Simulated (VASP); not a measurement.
# CmTlS2 (R-3m) in VASP: notebook

CmTlS2 is run at these levels: PBE+U; tasks: single point.

Everything below comes from runs of VASP 6.6.1. Logs are shortened: lines on timing, memory, paths and dates and some standing lists are left out, and cuts for length are marked.

## (1) The cell of the first run

The structure is trigonal, space group R-3m (No. 166). The conventional cell has a = 4.141 Å, b = 4.141 Å, c = 22.585 Å, α = 90.00°, β = 90.00°, γ = 120.00°. Within 4.5 Å of Tl (site symmetry -3m) lie 6 S at 3.28 Å and 6 Tl at 4.14 Å and 6 Cm at 4.46 Å. Cm (site symmetry -3m) has 6 S at 2.83 Å within 3.7 Å. Within 3.7 Å of S (site symmetry 3m) lie 3 Cm at 2.83 Å and 3 Tl at 3.28 Å.

## (2) Single point, PBE+U, collinear spin

File INCAR:

```
PREC = Accurate
ENCUT = 520
EDIFF = 1E-6
ISMEAR = 0
SIGMA = 0.05
LREAL = F
LASPH = T
NELM = 150
ALGO = Normal
ISIF = 2
LWAVE = F
LCHARG = T
ISPIN = 2
MAGMOM = 0 7.43 0 0
LORBIT = 11
LMAXMIX = 6
LDAU = T
LDAUTYPE = 2
LDAUL = -1 3 -1
LDAUU = 0 4 0
LDAUJ = 0 0 0
LDAUPRINT = 1
GGA = PE
LELF = T
LVHAR = T
NBANDS = 34
```

File KPOINTS:

```
Automatic mesh
0
Gamma
  6 6 6
```

File POSCAR:

```
CmTlS2
1.0
    2.0703704700      1.1953289482      7.5282305872
   -2.0703704700      1.1953289482      7.5282305872
    0.0000000000     -2.3906578964      7.5282305872
Tl Cm S
1 1 2
Direct
    0.5000000000      0.5000000000      0.5000000000
    0.0000000000      0.0000000000      0.0000000000
    0.2660202711      0.2660202711      0.2660202711
    0.7339797289      0.7339797289      0.7339797289
```

Potentials or basis: VASP PAW PBE potentials, release 64 (Tl_d, Cm, S).

On the command line:

```console
$ cat potpaw_PBE.64/Tl_d/POTCAR potpaw_PBE.64/Cm/POTCAR potpaw_PBE.64/S/POTCAR > POTCAR
$ mpirun -np 1 vasp_std > vasp.out
```

OUTCAR:

```text
PREC = Accurate
   ENCUT = 520
   EDIFF = 1E-6
   ISMEAR = 0
   LREAL = F
   LASPH = T
   NELM = 150
   ISIF = 2
   ISPIN = 2
   LORBIT = 11
   GGA = PE

 ion  position               nearest neighbor table
   1  0.500  0.500  0.500-   3 3.28   3 3.28   4 3.28   4 3.28   3 3.28   4 3.28
   2  0.000  0.000  0.000-   4 2.83   4 2.83   3 2.83   3 2.83   4 2.83   3 2.83
   3  0.266  0.266  0.266-   2 2.83   2 2.83   2 2.83   1 3.28   1 3.28   1 3.28
   4  0.734  0.734  0.734-   2 2.83   2 2.83   2 2.83   1 3.28   1 3.28   1 3.28

  LATTYP: Found a trigonal (rhomboedric) cell.
 ALAT       =     7.8987024853
 COS(alpha) =     0.8625911790

  Lattice vectors:

 A1 = (   2.0703704700,   1.1953289482,   7.5282305872)
 A2 = (  -2.0703704700,   1.1953289482,   7.5282305872)
 A3 = (   0.0000000000,  -2.3906578964,   7.5282305872)

Analysis of symmetry for initial positions (statically):
=====================================================================
 Subroutine PRICEL returns:
 Original cell was already a primitive cell.

 Routine SETGRP: Setting up the symmetry group for a
 trigonal (rhombohedral) supercell.

 Subroutine GETGRP returns: Found 12 space group operations
 (whereof 12 operations were pure point group operations)
 out of a pool of 12 trial point group operations.

The static configuration has the point symmetry D_3d.

Analysis of symmetry for dynamics (positions and initial velocities):
=====================================================================
 Subroutine PRICEL returns:
 Original cell was already a primitive cell.

 Routine SETGRP: Setting up the symmetry group for a
 trigonal (rhombohedral) supercell.

 Subroutine GETGRP returns: Found 12 space group operations
 (whereof 12 operations were pure point group operations)
 out of a pool of 12 trial point group operations.

The dynamic configuration has the point symmetry D_3d.
[... 194 lines left out ...]
  o =  0.9917  v =  0.0000 -0.1425  0.0000  0.0000  0.9898 -0.0000  0.0000  0.0000  0.0000  0.0000  0.0000  0.0000  0.0000  0.0000      0.0000  0.0000  0.0000  0.0000  0.0000  0.0000  0.0000  0.0000  0.0000  0.0000  0.0000  0.0000  0.0000  0.0000
  o =  0.9917  v =  0.0000  0.0000  0.9898  0.0000 -0.0000 -0.1425 -0.0000  0.0000  0.0000  0.0000  0.0000  0.0000  0.0000  0.0000      0.0000  0.0000  0.0000  0.0000  0.0000  0.0000  0.0000  0.0000  0.0000  0.0000  0.0000  0.0000  0.0000  0.0000
  o =  0.9940  v = -0.0000 -0.9898 -0.0000 -0.0000 -0.1425 -0.0000 -0.0000  0.0000  0.0000  0.0000  0.0000  0.0000  0.0000  0.0000      0.0000  0.0000  0.0000  0.0000  0.0000  0.0000  0.0000  0.0000  0.0000  0.0000  0.0000  0.0000  0.0000  0.0000
  o =  0.9940  v =  0.0000 -0.0000  0.1425  0.0000 -0.0000  0.9898 -0.0000  0.0000  0.0000  0.0000  0.0000  0.0000  0.0000  0.0000      0.0000  0.0000  0.0000  0.0000  0.0000  0.0000  0.0000  0.0000  0.0000  0.0000  0.0000  0.0000  0.0000  0.0000
  o =  0.9976  v = -0.7655 -0.0000 -0.0000  0.6435 -0.0000  0.0000 -0.0000  0.0000  0.0000  0.0000  0.0000  0.0000  0.0000  0.0000      0.0000  0.0000  0.0000  0.0000  0.0000  0.0000  0.0000  0.0000  0.0000  0.0000  0.0000  0.0000  0.0000  0.0000

 number of electron      43.0000003 magnetization       7.0000110

 Free energy of the ion-electron system (eV)
  ---------------------------------------------------
  ext. energy  EPLUGINS =         0.00000000
  ---------------------------------------------------
  free energy    TOTEN  =       -33.28984180 eV

  energy without entropy =      -33.28984180  energy(sigma->0) =      -33.28984180

 E-fermi :   5.6479     XC(G=0):  -9.4368

 val. band max:        5.3683308530   @ k =   0.5000   0.5000   0.5000
 cond. band min:       6.6531372517   @ k =   0.5000   0.5000   0.0000
 fundamental gap:      1.2848063988
 Fermi energy:         5.6479071001

 spin component 1

 k-point     1 :       0.0000    0.0000    0.0000
  band No.  band energies     occupation
      1     -46.5329      1.00000
      2     -16.4347      1.00000
      3     -16.2209      1.00000
      4     -16.2209      1.00000
      5      -7.2222      1.00000
      6      -6.2933      1.00000
[... 1721 lines left out ...]
     32      12.5077      0.00000
     33      12.8216      0.00000

 [... further k-points ...]

 [bands above 33 left out]

------------------------ aborting loop because EDIFF is reached ----------------------------------------

  FORCE on cell =-STRESS in cart. coord.  units (eV):
  Direction    XX          YY          ZZ          XY          YZ          ZX
  --------------------------------------------------------------------------------------
  -------------------------------------------------------------------------------------
  Total       -0.0267556     -0.0267556     -0.0467732      0.0000000      0.0000000      0.0000000
  in kB       -0.3834819     -0.3834819     -0.6703911      0.0000000      0.0000000      0.0000000
  external PRESSURE =      -0.4791183 kB  Pullay stress =       0.0000000 kB

 VOLUME and BASIS-vectors are now :
 -----------------------------------------------------------------------------
  energy-cutoff  :      520.00
  volume of cell :      111.78
      direct lattice vectors                 reciprocal lattice vectors
     2.070370470  1.195328948  7.528230587     0.241502672  0.139431633  0.044277779
    -2.070370470  1.195328948  7.528230587    -0.241502672  0.139431633  0.044277779
     0.000000000 -2.390657896  7.528230587     0.000000000 -0.278863265  0.044277779

 POSITION                                       TOTAL-FORCE (eV/Angst)
 -----------------------------------------------------------------------------------
      0.00000      0.00000     11.29235         0.000000     -0.000000     -0.000000
      0.00000      0.00000      0.00000         0.000000     -0.000000      0.000000
      0.00000      0.00000      6.00799         0.000000      0.000000      0.001577
      0.00000      0.00000     16.57671         0.000000     -0.000000     -0.001577
 -----------------------------------------------------------------------------------
    total drift:                               -0.000000     -0.000000      0.000000

  FREE ENERGIE OF THE ION-ELECTRON SYSTEM (eV)
  ---------------------------------------------------
  free  energy   TOTEN  =       -33.2898417966 eV

  energy  without entropy=      -33.2898417966  energy(sigma->0) =      -33.28984180

 total charge

# of ion       s       p       d       f       tot
--------------------------------------------------
    1        1.303   0.157   9.666   0.000  11.127
    2        2.151   6.273   0.634   7.024  16.082
    3        1.332   2.411   0.000   0.000   3.743
    4        1.332   2.411   0.000   0.000   3.743
--------------------------------------------------
tot          6.118  11.253  10.300   7.024  34.695

 magnetization (x)

# of ion       s       p       d       f       tot
--------------------------------------------------
    1       -0.003  -0.001   0.000   0.000  -0.003
    2        0.023  -0.105   0.100   6.845   6.863
    3       -0.003  -0.038   0.000   0.000  -0.041
    4       -0.003  -0.038   0.000   0.000  -0.041
--------------------------------------------------
tot          0.014  -0.181   0.100   6.845   6.778
```

stdout:

```text
POSCAR found type information on POSCAR TlCmS
 POSCAR found :  3 types and       4 ions
 scaLAPACK will be used
 LDA part: xc-table for (Slater+PW92), standard interpolation
 POSCAR, INCAR and KPOINTS ok, starting setup
 FFT: planning ... GRIDC
 FFT: planning ... GRID_SOFT
 FFT: planning ... GRID
 WAVECAR not read
 entering main loop
```

It took 16 min on 1 thread of AMD EPYC 9R45 (Zen 5), shared host; peak memory 0.77 GiB.

Results:

```yaml
Free_energy: -33.2898 eV
Pressure: 0.0 GPa
Band_gap_on_the_k_mesh: 1.28 eV (least direct gap 1.73 eV)
Net_moment: 7.00 μB per cell
Site_moments: Tl -0.00; Cm +6.86; S -0.04 μB
Valence_electrons_inside_the_program's_atomic_spheres: Tl 11.13; Cm 16.08; S 3.74
```

Eigenvalues of the final occupation matrices:
| site | spin | trace | eigenvalues |
| --- | --- | --- | --- |
| site 2 f | 1 | 6.95 | 0.99 0.99 0.99 0.99 0.99 0.99 1.00 |
| site 2 f | 2 | 0.09 | 0.00 0.01 0.01 0.01 0.02 0.02 0.03 |

Caveat: the magnetic or orbital state may not be the lowest; spin-orbit coupling is left out, which moves the levels of the heavy elements. A k mesh can miss the band edges.

## (3) Single point, PBE+U, collinear spin

This run uses another cell than the first one, of 34.71 Å³/atom.

File INCAR:

```
PREC = Accurate ; ENCUT = 520
EDIFF = 1E-7 ; ISMEAR = 0
SIGMA = 0.05 ; LREAL = F
LASPH = T ; NELM = 150
ALGO = Normal ; ISIF = 2
LWAVE = F ; LCHARG = F
ISPIN = 2 ; MAGMOM = 0 7 0 0
LORBIT = 11 ; LMAXMIX = 6
LDAU = T ; LDAUTYPE = 2
LDAUL = -1 3 -1 ; LDAUU = 0 4 0
LDAUJ = 0 0 0 ; LDAUPRINT = 1
GGA = PE ; NBANDS = 34
```

File KPOINTS:

```
regular mesh
0
Gamma
  6 6 6
```

File POSCAR:

```
CmTlS2
1.0
    2.2267389856      1.2856083527      8.0839122362
   -2.2267389856      1.2856083527      8.0839122362
    0.0000000000     -2.5712167055      8.0839122362
Tl Cm S
1 1 2
Direct
    0.5000000000      0.5000000000      0.5000000000
    0.0000000000      0.0000000000      0.0000000000
    0.2667000000      0.2667000000      0.2667000000
    0.7333000000      0.7333000000      0.7333000000
```

Potentials or basis: VASP PAW PBE potentials, release 64 (Tl_d, Cm, S).

On the command line:

```console
$ cat potpaw_PBE.64/Tl_d/POTCAR potpaw_PBE.64/Cm/POTCAR potpaw_PBE.64/S/POTCAR > POTCAR
$ mpirun -np 1 vasp_std > vasp.out
```

It took 19 min on 1 thread of AMD EPYC 9R45 (Zen 5), shared host; peak memory 0.91 GiB.

The run converged. Its results:

```yaml
Free_energy: -32.5959 eV
Pressure: -7.0 GPa
Largest_force: 0.724 eV/Å
Band_gap_on_the_k_mesh: 1.59 eV
Net_moment: 7.00 μB per cell
Site_moments: Tl -0.00; Cm +6.86; S -0.04 μB
Valence_electrons_inside_the_program's_atomic_spheres: Tl 11.08; Cm 15.84; S 3.68
```

Forces in eV/Å, atoms in the order of the input:
```
Tl   0.000  0.000  0.000
Cm   0.000  0.000  0.000
S    0.000  0.000  0.724
S    0.000  0.000 -0.724
```

Stress tensor (GPa, compression positive):
```
-7.17  0.00  0.00
 0.00 -7.17  0.00
 0.00  0.00 -6.72
```

Levels at points of the mesh, in eV from the valence-band top:
Spin up:
| k point | band 23 | band 24 | band 25 | band 26 | band 27 | band 28 |
| --- | --- | --- | --- | --- | --- | --- |
| (0.00, 0.00, 0.00) | -1.00 | -0.52 | -0.52 | 2.45 | 2.64 | 2.64 |
| (0.50, 0.00, 0.00) | -1.72 | -0.98 | -0.61 | 1.86 | 2.07 | 3.01 |
| (0.50, 0.50, 0.00) | -1.54 | -1.33 | -1.11 | 1.83 | 1.84 | 3.75 |
| (0.50, 0.50, 0.50) | -0.48 | -0.48 | 0.00 | 1.59 | 2.62 | 2.62 |
Spin down:
| k point | band 14 | band 15 | band 16 | band 17 | band 18 | band 19 | band 20 | band 21 | band 22 | band 23 |
| --- | --- | --- | --- | --- | --- | --- | --- | --- | --- | --- |
| (0.00, 0.00, 0.00) | -1.70 | -1.70 | -1.31 | -0.84 | -0.84 | 2.92 | 3.08 | 3.08 | 3.24 | 3.27 |
| (0.50, 0.00, 0.00) | -1.98 | -1.66 | -1.65 | -1.13 | -0.77 | 2.10 | 2.70 | 2.94 | 2.99 | 3.04 |
| (0.50, 0.50, 0.00) | -2.21 | -1.56 | -1.49 | -1.43 | -1.25 | 1.82 | 2.60 | 2.91 | 2.97 | 3.07 |
| (0.50, 0.50, 0.50) | -1.72 | -1.72 | -0.80 | -0.80 | -0.30 | 1.91 | 2.93 | 3.09 | 3.09 | 3.27 |

Eigenvalues of the final occupation matrices:
| site | spin | trace | eigenvalues |
| --- | --- | --- | --- |
| site 2 f | 1 | 6.96 | 0.99 0.99 0.99 0.99 0.99 0.99 1.00 |
| site 2 f | 2 | 0.06 | 0.00 0.00 0.00 0.01 0.01 0.01 0.02 |

Caveat: the magnetic or orbital state may not be the lowest; the cell stands under tension; spin-orbit coupling is left out, which moves the levels of the heavy elements. A k mesh can miss the band edges.
